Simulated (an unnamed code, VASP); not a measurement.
Two plane-wave programs on Sb

```
Sb
1.0
     3.23900    0.00000    0.00000
     0.00000    3.23900    0.00000
     0.00000    0.00000    3.08100
Sb
1
Direct
  0.00000 0.00000 0.00000
```

Change from the starting cell: strain +0.025 along x and y, -0.025 along z, atoms carried along.

Alike in both runs: task single point; functional r2SCAN; k mesh 16 × 16 × 16; occupations gaussian, width 0.15 eV; no spin polarisation.

```csv
,VASP,unnamed code
version,VASP 6.6.1,unnamed code
potentials or method,"VASP PAW PBE potentials, release 64 (Sb)","scalar-relativistic, plane waves, PAW"
plane-wave cutoff (eV),520,500
valence electrons in the cell,5,15
```

```csv
,VASP,unnamed code,unnamed code less VASP
gap on the k mesh at the Fermi level (eV),none,none,-
pressure (GPa),-4.5,-4.5,+0.02
"traceless stress, the component that is largest in VASP (GPa)",2.48,2.46,-0.016
```

VASP's potentials were made for PBE, not for r2SCAN. A gap of «none» marks a metal or a gap that the smearing closes. VASP's potentials hold 5 valence electrons a cell and the unnamed code's 15, so a difference there can come from the potentials and not from the codes.

Spin-orbit coupling is off throughout.

Run times:

|  | VASP | unnamed code |
| --- | --- | --- |
| wall time | not given | 15 s |
| run on | 1 core | 1 thread |
| processor | Intel Xeon 6975P-C (Granite Rapids) | virtual AMD Turin (Zen 5) |
| launch command | `mpirun -np 1 vasp_std > vasp.out` | `dft run input.yaml --threads 1 --pin off --max-ram 2560MiB --backend cpu --events-out ev --progress --plain --runs-dir out` |

Each time is that of a single run on a host shared with other jobs, which can slow it. A run may also have computed things that aren't shown. The unnamed code was a development build. These times show the scale of the cost.
